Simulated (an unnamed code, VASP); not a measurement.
Rb in VASP and in the unnamed code

Contents of INCAR:

```
SYSTEM = Rb
  ALGO = Fast
  EDIFF = 1E-6
  ENCUT = 520
  GGA = PS
  ISIF = 2
  ISMEAR = 0
  LASPH = .TRUE.
  LCHARG = .TRUE.
  LELF = .TRUE.
  LREAL = .FALSE.
  LVHAR = .TRUE.
  LWAVE = .FALSE.
  NBANDS = 10
  NELM = 100
  PREC = Accurate
  SIGMA = 0.15
```

File KPOINTS:

```
k-points
0
G
  14 14 14
  0 0 0
```

Contents of POSCAR:

```
Rb
1.0
   -3.2392903792      3.2392903792      2.1055387465
    3.2392903792     -3.2392903792      2.1055387465
    3.2392903792      3.2392903792     -2.1055387465
Rb
1
Direct
    0.0000000000      0.0000000000      0.0000000000
```

Input for the unnamed code:

```yaml
crystal:
  lattice:
    - [-3.2392903792, 3.2392903792, 2.1055387465]
    - [3.2392903792, -3.2392903792, 2.1055387465]
    - [3.2392903792, 3.2392903792, -2.1055387465]
  atoms:
    - { symbol: Rb, position: [0.0, 0.0, 0.0] }
basis:
  ecutwfc: 420
kpoints:
  mp_grid: { grid: [14, 14, 14] }
hamiltonian:
  xc: pbesol
scf:
  occupations: { method: gaussian, width: 0.15 }
output:
  forces: true
  stress: true
  eigenvalues: true
```

Alike in both runs: task single point; functional PBEsol; k mesh 14 × 14 × 14; occupations gaussian, width 0.15 eV; no spin polarisation.

```csv
,VASP,unnamed code
version,VASP 6.6.1,unnamed code
potentials or method,"VASP PAW PBE potentials, release 64 (Rb_sv)","scalar-relativistic, plane waves, PAW"
plane-wave cutoff (eV),520,420
valence electrons in the cell,9,9
```

```csv
,VASP,unnamed code,unnamed code less VASP
gap on the k mesh at the Fermi level (eV),none,none,-
pressure (GPa),0.1,0.1,0.00
"traceless stress, the component that is largest in VASP (GPa)",0.90,0.90,-0.002
```

VASP's potentials were made for PBE, not for PBEsol. A gap of «none» marks a metal or a gap that the smearing closes.

Cost of the runs:

|  | VASP | unnamed code |
| --- | --- | --- |
| wall time | not given | 12 s |
| run on | 1 core | 1 thread |
| processor | Intel Xeon 6975P-C (Granite Rapids) | Arm Neoverse V1 |
| launch command | `mpirun -np 1 vasp_std > vasp.out` | `dft run input.yaml --threads 1 --pin off --max-ram 2560MiB --backend cpu --events-out ev --progress --plain --runs-dir out` |

Each time is that of a single run on a shared host, so it is rough. A time includes anything else that the run computed. The unnamed code was a development build.
